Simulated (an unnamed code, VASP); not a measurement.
One calculation of K, two programs

```
CELL_PARAMETERS angstrom
-2.52419 2.52419 2.52419
2.52419 -2.52419 2.52419
2.52419 2.52419 -2.52419
ATOMIC_POSITIONS crystal
K 0.00000 0.00000 0.00000
```

Alike in both runs: task single point; functional LDA; k mesh 9 × 9 × 9; occupations gaussian, width 0.2 eV; no spin polarisation.

|  | VASP | unnamed code |
| --- | --- | --- |
| version | VASP 6.6.1 | unnamed code |
| potentials or method | VASP PAW LDA potentials, release 64 (K_sv), cutoff 520 eV | plane waves (420 eV) with PAW, scalar-relativistic |
| valence electrons in the cell | 9 | 9 |

```tsv
	VASP	unnamed code	unnamed code less VASP
pressure (GPa)	0.0	0.0	+0.02
```

LDA's correlation is that of Perdew and Zunger in VASP and of Perdew and Wang (1992) in the unnamed code.

Time and hardware:

- unnamed code: 0.46 s of wall time on 2 threads of an Arm Neoverse V2, started by `dft run input.yaml --threads 2 --pin off --max-ram 5120MiB --backend cpu --events-out ev --progress --plain --runs-dir out`.

Each run was timed once on a host shared with other jobs, which can slow it. A time includes anything else that the run computed. The unnamed code was a development build. These times show the scale of the cost.
